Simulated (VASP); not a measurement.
# Ga (I4/mmm) in VASP: a series of runs

Runs on Ga. Level: PBEsol. Tasks: single point.

All numbers are computed with VASP 6.6.1; they aren't measurements. Logs are shortened: lines on timing, memory, paths and dates and some standing lists are left out, and cuts for length are marked.

## (1) The cell of the first run

Symmetry: I4/mmm, No. 139, tetragonal system. Conventional cell: a = 2.864 Å, b = 2.864 Å, c = 4.458 Å, α = 90.00°, β = 90.00°, γ = 90.00°. Ga (site symmetry 4/mmm) has 12 Ga at 2.86 to 3.01 Å within 3.8 Å.

## (2) Single point, PBEsol (equal xx and yy strain of +2 %)

Contents of INCAR:

```
SYSTEM = Ga
PREC = Accurate
ENCUT = 500
EDIFF = 1E-6
ISMEAR = -1
SIGMA = 0.03
LREAL = .FALSE.
LASPH = .TRUE.
NELM = 120
ALGO = Normal
ISIF = 2
LWAVE = .FALSE.
LCHARG = .FALSE.
GGA = PS
NBANDS = 12
GGA_COMPAT = .FALSE.
```

Contents of KPOINTS:

```
Automatic mesh
0
G
  16 16 16
  0 0 0
```

Contents of POSCAR:

```
Ga
1.0
   -1.4320800000      1.4320800000      2.2290000000
    1.4320800000     -1.4320800000      2.2290000000
    1.4320800000      1.4320800000     -2.2290000000
Ga
1
Direct
    0.0000000000      0.0000000000      0.0000000000
```

Potentials or basis: VASP PAW PBE potentials, release 64 (Ga_d).

Command:

```
$ cat potpaw_PBE.64/Ga_d/POTCAR > POTCAR
$ mpirun -np 1 vasp_std > vasp.out
```

OUTCAR:

```text
SYSTEM = Ga
   PREC = Accurate
   ENCUT = 500
   EDIFF = 1E-6
   ISMEAR = -1
   LREAL = .FALSE.
   LASPH = .TRUE.
   NELM = 120
   ISIF = 2
   GGA = PS

 ion  position               nearest neighbor table
   1  0.000  0.000  0.000-

  LATTYP: Found a body centered tetragonal cell.
 ALAT       =     2.8641600000
 C/A-ratio  =     1.5564772918

  Lattice vectors:

 A1 = (  -1.4320800000,   1.4320800000,   2.2290000000)
 A2 = (   1.4320800000,  -1.4320800000,   2.2290000000)
 A3 = (   1.4320800000,   1.4320800000,  -2.2290000000)

Analysis of symmetry for initial positions (statically):
=====================================================================
 Subroutine PRICEL returns:
 Original cell was already a primitive cell.

 Routine SETGRP: Setting up the symmetry group for a
 body centered tetragonal supercell.

 Subroutine GETGRP returns: Found 16 space group operations
 (whereof 16 operations were pure point group operations)
 out of a pool of 16 trial point group operations.

The static configuration has the point symmetry D_4h.

Analysis of symmetry for dynamics (positions and initial velocities):
=====================================================================
 Subroutine PRICEL returns:
 Original cell was already a primitive cell.

 Routine SETGRP: Setting up the symmetry group for a
 body centered tetragonal supercell.

 Subroutine GETGRP returns: Found 16 space group operations
 (whereof 16 operations were pure point group operations)
 out of a pool of 16 trial point group operations.

The dynamic configuration has the point symmetry D_4h.

 Subroutine INISYM returns: Found 16 space group operations
 (whereof 16 operations are pure point group operations),
 and found     1 'primitive' translations

----------------------------------------------------------------------------------------

                                     Primitive cell

  volume of cell :      18.2854

  direct lattice vectors                    reciprocal lattice vectors
    -1.432080000  1.432080000  2.229000000     0.000000000  0.349142506  0.224315837
     1.432080000 -1.432080000  2.229000000     0.349142506  0.000000000  0.224315837
     1.432080000  1.432080000 -2.229000000     0.349142506  0.349142506  0.000000000

  length of vectors
     3.011668516  3.011668516  3.011668516     0.414991667  0.414991667  0.493762067

  position of ions in fractional coordinates (direct lattice)
     0.000000000  0.000000000  0.000000000

  ion indices of the primitive-cell ions
   primitive index   ion index
                 1           1

----------------------------------------------------------------------------------------

 KPOINTS: Automatic mesh

Automatic generation of k-mesh.
 Grid dimensions read from file:
 generate k-points for:   16   16   16

 Generating k-lattice:

  Cartesian coordinates                     Fractional coordinates (reciprocal lattice)
     0.000000000  0.021821407  0.014019740     0.062500000 -0.000000000  0.000000000
     0.021821407  0.000000000  0.014019740    -0.000000000  0.062500000  0.000000000
     0.021821407  0.021821407  0.000000000     0.000000000  0.000000000  0.062500000

  Length of vectors
     0.025936979  0.025936979  0.030860129

  Shift w.r.t. Gamma in fractional coordinates (k-lattice)
     0.000000000  0.000000000  0.000000000

 Subroutine IBZKPT returns following result:
 ===========================================

 Found    349 irreducible k-points:

 Following reciprocal coordinates:
            Coordinates               Weight
  0.000000  0.000000  0.000000      1.000000
  0.062500  0.000000  0.000000      8.000000
  0.125000  0.000000  0.000000      8.000000
  0.187500  0.000000  0.000000      8.000000
  0.250000  0.000000  0.000000      8.000000
  0.312500  0.000000  0.000000      8.000000
[... 16 lines left out ...]
 -0.125000  0.062500  0.000000     16.000000
 -0.062500  0.062500  0.000000      4.000000
 [... further k-points ...]
   k-points           NKPTS =    349   k-points in BZ     NKDIM =    349   number of bands    NBANDS=     12
   number of dos      NEDOS =    301   number of ions     NIONS =      1
   total plane-waves  NPLWV =  13824
   dimension x,y,z NGX =    24 NGY =   24 NGZ =   24
   dimension x,y,z NGXF=    48 NGYF=   48 NGZF=   48
   ions per type =               1
   NGX,Y,Z   is equivalent  to a cutoff of  13.25, 13.25, 13.25 a.u.
   NGXF,Y,Z  is equivalent  to a cutoff of  26.50, 26.50, 26.50 a.u.
 SYSTEM =  Ga
   PREC   = accura    normal or accurate (medium, high low for compatibility)
   ISTART =      0    job   : 0-new  1-cont  2-samecut
   ICHARG =      2    charge: 1-file 2-atom 10-const
   ISPIN  =      1    spin polarized calculation?
   LNONCOLLINEAR =      F non collinear calculations
   LSORBIT =      F    spin-orbit coupling
   LASPH  =      T    aspherical Exc in radial PAW
   ENCUT  =  500.0 eV  36.75 Ry    6.06 a.u.   5.49  5.49  5.49*2*pi/ulx,y,z
   NELM   =    120;   NELMIN=  2; NELMDL= -5     # of ELM steps
   EDIFF  = 0.1E-05   stopping-criterion for ELM
   LREAL  =      F    real-space projection
[... 7 lines left out ...]
   TEBEG  =    0.0;   TEEND  =   0.0 temperature during run
   PSTRESS=    0.0 pullay stress
   NELECT =      13.0000    total number of electrons
   NUPDOWN=      -1.0000    fix difference up-down
   EMIN   =  10.00;   EMAX   =-10.00  energy-range for DOS
   EFERMI =   0.00;   METHOD = LEGACY
   ISMEAR =    -1;   SIGMA  =   0.03  broadening in eV -4-tet -1-fermi 0-gaus
   EFERMI_NEDOS =   21; number of points for ismear=-14 and -15
   IALGO  =     38    algorithm
   IMIX   =      4    mixing-type and parameters
     AMIX     =   0.40;   BMIX     =  1.00
     AMIX_MAG =   1.60;   BMIX_MAG =  1.00
  volume/ion in A,a.u.               =      18.29       123.40
  Fermi-wavevector in a.u.,A,eV,Ry     =   1.461126  2.761128 29.046941  2.134890
  Thomas-Fermi vector in A             =   2.577495
   LORBIT       =      0    0 simple, 1 ext, 2 COOP (PROOUT), +10 PAW based schemes
   GGA     = PS    functional components
   LHFCALC =     F    Hartree Fock is set to
   AEXX    =    0.0000 exact exchange contribution
   IVDW    =     0    specifies the selected vdW correction
   LEPSILON=     F    determine dielectric tensor
   LRPA    =     F    only Hartree local field effects (RPA)
 non-spin polarized calculation
  energy-cutoff  :      500.00
  volume of cell :       18.29
 maximum number of plane-waves:       475
 NGX is ok and might be reduce to    24

 number of electron      13.0000001 magnetization

 Free energy of the ion-electron system (eV)
  ---------------------------------------------------
  ext. energy  EPLUGINS =         0.00000000
  ---------------------------------------------------
  free energy    TOTEN  =        -3.33508147 eV

  energy without entropy =       -3.33432360  energy(sigma->0) =       -3.33470254

 E-fermi :   5.7092     XC(G=0): -11.3090

 val. band max:        5.6966540265   @ k =  -0.3750   0.4375   0.3125
 cond. band min:       5.7143542112   @ k =  -0.3125   0.3125   0.2500
 fundamental gap:      0.0177001848
 Fermi energy:         5.7092010324

 k-point     1 :       0.0000    0.0000    0.0000
  band No.  band energies     occupation
      1      -9.2381      2.00000
      2      -9.1394      2.00000
      3      -9.1394      2.00000
      4      -9.0980      2.00000
      5      -8.9922      2.00000
      6      -5.5994      2.00000
      7      18.2387      0.00000
      8      18.2387      0.00000
      9      18.3042      0.00000
     10      21.8176      0.00000
     11      21.8479      0.00000
     12      22.3418      0.00000

 k-point     2 :       0.0625    0.0000    0.0000
  band No.  band energies     occupation
      1      -9.2331      2.00000
      2      -9.1407      2.00000
      3      -9.1348      2.00000
      4      -9.0969      2.00000
      5      -8.9946      2.00000
      6      -5.4963      2.00000
      7      16.9537      0.00000
      8      17.9597      0.00000
      9      18.0973      0.00000
     10      20.9156      0.00000
     11      22.3370      0.00000
     12      22.6528      0.00000

 k-point     3 :       0.1250    0.0000    0.0000
  band No.  band energies     occupation
      1      -9.2220      2.00000
      2      -9.1466      2.00000
      3      -9.1228      2.00000
      4      -9.0893      2.00000
      5      -9.0003      2.00000
      6      -5.1856      2.00000
      7      14.4932      0.00000
      8      17.2532      0.00000
      9      17.7811      0.00000
     10      20.5311      0.00000
     11      22.3681      0.00000
     12      23.4545      0.00000
[... 286 lines left out ...]
 k-point    23 :      -0.1250    0.0625    0.0000
  band No.  band energies     occupation
      1      -9.2095      2.00000
      2      -9.1543      2.00000
      3      -9.1238      2.00000
      4      -9.0877      2.00000
      5      -9.0061      2.00000
      6      -5.2038      2.00000
      7      15.2677      0.00000
      8      16.5586      0.00000
      9      17.6597      0.00000
     10      19.8565      0.00000
     11      23.4505      0.00000
     12      23.7975      0.00000

 k-point    24 :      -0.0625    0.0625    0.0000
  band No.  band energies     occupation
      1      -9.2249      2.00000
      2      -9.1470      2.00000
      3      -9.1327      2.00000
      4      -9.0941      2.00000
      5      -8.9984      2.00000
      6      -5.4537      2.00000
      7      17.1886      0.00000
      8      17.4395      0.00000
      9      17.7381      0.00000
     10      20.1008      0.00000
     11      23.1156      0.00000
     12      23.2411      0.00000

 [... further k-points ...]

------------------------ aborting loop because EDIFF is reached ----------------------------------------

  FORCE on cell =-STRESS in cart. coord.  units (eV):
  Direction    XX          YY          ZZ          XY          YZ          ZX
  --------------------------------------------------------------------------------------
  -------------------------------------------------------------------------------------
  Total       -0.2504652     -0.2504652     -0.1246714      0.0000000      0.0000000      0.0000000
  in kB      -21.9459020    -21.9459020    -10.9237724      0.0000000      0.0000000      0.0000000
  external PRESSURE =     -18.2718588 kB  Pullay stress =       0.0000000 kB

 VOLUME and BASIS-vectors are now :
 -----------------------------------------------------------------------------
  energy-cutoff  :      500.00
  volume of cell :       18.29
      direct lattice vectors                 reciprocal lattice vectors
    -1.432080000  1.432080000  2.229000000     0.000000000  0.349142506  0.224315837
     1.432080000 -1.432080000  2.229000000     0.349142506  0.000000000  0.224315837
     1.432080000  1.432080000 -2.229000000     0.349142506  0.349142506  0.000000000

 POSITION                                       TOTAL-FORCE (eV/Angst)
 -----------------------------------------------------------------------------------
      0.00000      0.00000      0.00000         0.000000      0.000000      0.000000
 -----------------------------------------------------------------------------------
    total drift:                                0.000000      0.000000      0.000000

  FREE ENERGIE OF THE ION-ELECTRON SYSTEM (eV)
  ---------------------------------------------------
  free  energy   TOTEN  =        -3.3350814732 eV

  energy  without entropy=       -3.3343235987  energy(sigma->0) =       -3.33470254
```

Run time: 38 s. Hardware: 1 thread of Intel Xeon (Emerald Rapids), shared host; peak memory 0.19 GiB.

What came out:

```
Free energy            : -3.3351 eV
Pressure               : -1.8 GPa
Band gap on the k mesh : zero (an odd number of electrons rules out a gap without spin polarisation)
```

Stress tensor (GPa, compression positive):
```
-2.19  0.00  0.00
 0.00 -2.19  0.00
 0.00  0.00 -1.09
```

Caveat: the cell differs from its parent crystal (equal xx and yy strain of +2 %); the PAW data sets were made with another functional, which shifts forces and pressure a little.

## (3) Single point, PBEsol (equal xx and yy strain of -2 %)

Contents of INCAR:

```
SYSTEM = Ga
PREC     = Accurate       ! precision mode
ENCUT    = 500            ! plane-wave cutoff, eV
EDIFF    = 1E-6           ! SCF threshold, eV
ISMEAR   = -1             ! smearing method
SIGMA    = 0.03           ! smearing width, eV
LREAL    = .False.        ! projectors in reciprocal space
LASPH    = .True.         ! aspherical terms in the spheres
NELM     = 120            ! most SCF steps
ALGO     = Normal         ! electronic algorithm
ISIF     = 2              ! what is computed and relaxed
LWAVE    = .False.        ! write WAVECAR
LCHARG   = .False.        ! write CHGCAR
GGA      = PS             ! functional
NBANDS   = 12             ! bands
GGA_COMPAT= .False.
```

Contents of KPOINTS:

```
Automatic mesh
0
Gamma
  16 16 16
  0 0 0
```

Contents of POSCAR:

```
Ga
1.0
   -1.3759200000      1.3759200000      2.2290000000
    1.3759200000     -1.3759200000      2.2290000000
    1.3759200000      1.3759200000     -2.2290000000
Ga
1
Direct
    0.0000000000      0.0000000000      0.0000000000
```

Potentials or basis: VASP PAW PBE potentials, release 64 (Ga_d).

Command:

```
$ cat potpaw_PBE.64/Ga_d/POTCAR > POTCAR
$ mpirun -np 1 vasp_std > vasp.out
```

OUTCAR:

```text
SYSTEM = Ga
   PREC = Accurate
   ENCUT = 500
   EDIFF = 1E-6
   ISMEAR = -1
   LREAL = .False.
   LASPH = .True.
   NELM = 120
   ISIF = 2
   GGA = PS

 ion  position               nearest neighbor table
   1  0.000  0.000  0.000-

  LATTYP: Found a body centered tetragonal cell.
 ALAT       =     2.7518400000
 C/A-ratio  =     1.6200069771

  Lattice vectors:

 A1 = (  -1.3759200000,   1.3759200000,   2.2290000000)
 A2 = (   1.3759200000,  -1.3759200000,   2.2290000000)
 A3 = (   1.3759200000,   1.3759200000,  -2.2290000000)

Analysis of symmetry for initial positions (statically):
=====================================================================
 Subroutine PRICEL returns:
 Original cell was already a primitive cell.

 Routine SETGRP: Setting up the symmetry group for a
 body centered tetragonal supercell.

 Subroutine GETGRP returns: Found 16 space group operations
 (whereof 16 operations were pure point group operations)
 out of a pool of 16 trial point group operations.

The static configuration has the point symmetry D_4h.

Analysis of symmetry for dynamics (positions and initial velocities):
[... 167 lines left out ...]
      2      -8.4132      2.00000
      3      -8.4132      2.00000
      4      -8.4123      2.00000
      5      -8.2299      2.00000
      6      -5.4596      2.00000
      7      19.9776      0.00000
      8      19.9925      0.00000
      9      19.9925      0.00000
     10      23.2287      0.00000
     11      23.3519      0.00000
     12      24.0840      0.00000
[... 331 lines left out ...]
 k-point    24 :      -0.0625    0.0625    0.0000
  band No.  band energies     occupation
      1      -8.5704      2.00000
      2      -8.4231      2.00000
      3      -8.4067      2.00000
      4      -8.4057      2.00000
      5      -8.2389      2.00000
      6      -5.3012      2.00000
      7      18.7354      0.00000
      8      19.0559      0.00000
      9      19.4507      0.00000
     10      21.4843      0.00000
     11      24.5542      0.00000
     12      24.8763      0.00000

 [... further k-points ...]

------------------------ aborting loop because EDIFF is reached ----------------------------------------

  FORCE on cell =-STRESS in cart. coord.  units (eV):
  Direction    XX          YY          ZZ          XY          YZ          ZX
  --------------------------------------------------------------------------------------
  -------------------------------------------------------------------------------------
  Total        0.4538612      0.4538612      0.1893793      0.0000000     -0.0000000      0.0000000
  in kB       43.0801537     43.0801537     17.9757351      0.0000000     -0.0000000      0.0000000
  external PRESSURE =      34.7120142 kB  Pullay stress =       0.0000000 kB

 VOLUME and BASIS-vectors are now :
 -----------------------------------------------------------------------------
  energy-cutoff  :      500.00
  volume of cell :       16.88
      direct lattice vectors                 reciprocal lattice vectors
    -1.375920000  1.375920000  2.229000000     0.000000000  0.363393221  0.224315837
     1.375920000 -1.375920000  2.229000000     0.363393221  0.000000000  0.224315837
     1.375920000  1.375920000 -2.229000000     0.363393221  0.363393221  0.000000000

 POSITION                                       TOTAL-FORCE (eV/Angst)
 -----------------------------------------------------------------------------------
      0.00000      0.00000      0.00000         0.000000     -0.000000     -0.000000
 -----------------------------------------------------------------------------------
    total drift:                               -0.000000      0.000000      0.000000

  FREE ENERGIE OF THE ION-ELECTRON SYSTEM (eV)
  ---------------------------------------------------
  free  energy   TOTEN  =        -3.3261778152 eV

  energy  without entropy=       -3.3250511013  energy(sigma->0) =       -3.32561446
```

stdout:

```text
POSCAR found type information on POSCAR Ga
 POSCAR found :  1 types and       1 ions
 scaLAPACK will be used
 -----------------------------------------------------------------------------
|                                                                             |
|                                                                             |
|     You enforced a specific xc type in the INCAR file but a different       |
|     I HOPE YOU KNOW WHAT YOU ARE DOING!                                     |
|                                                                             |
 -----------------------------------------------------------------------------

 LDA part: xc-table for (Slater+PW92), standard interpolation
 POSCAR, INCAR and KPOINTS ok, starting setup
 FFT: planning ... GRIDC
 FFT: planning ... GRID_SOFT
 FFT: planning ... GRID
 WAVECAR not read
 entering main loop
```

It took 48 s on 1 thread of Intel Xeon 8481C, shared host; peak memory 0.19 GiB.

What came out:

```yaml
Free_energy: -3.3262 eV
Pressure: 3.5 GPa
Band_gap_on_the_k_mesh: zero (an odd number of electrons rules out a gap without spin polarisation)
```

Caveat: the cell differs from its parent crystal (equal xx and yy strain of -2 %); the cell stands under pressure; the PAW data sets were made with another functional, which shifts forces and pressure a little.
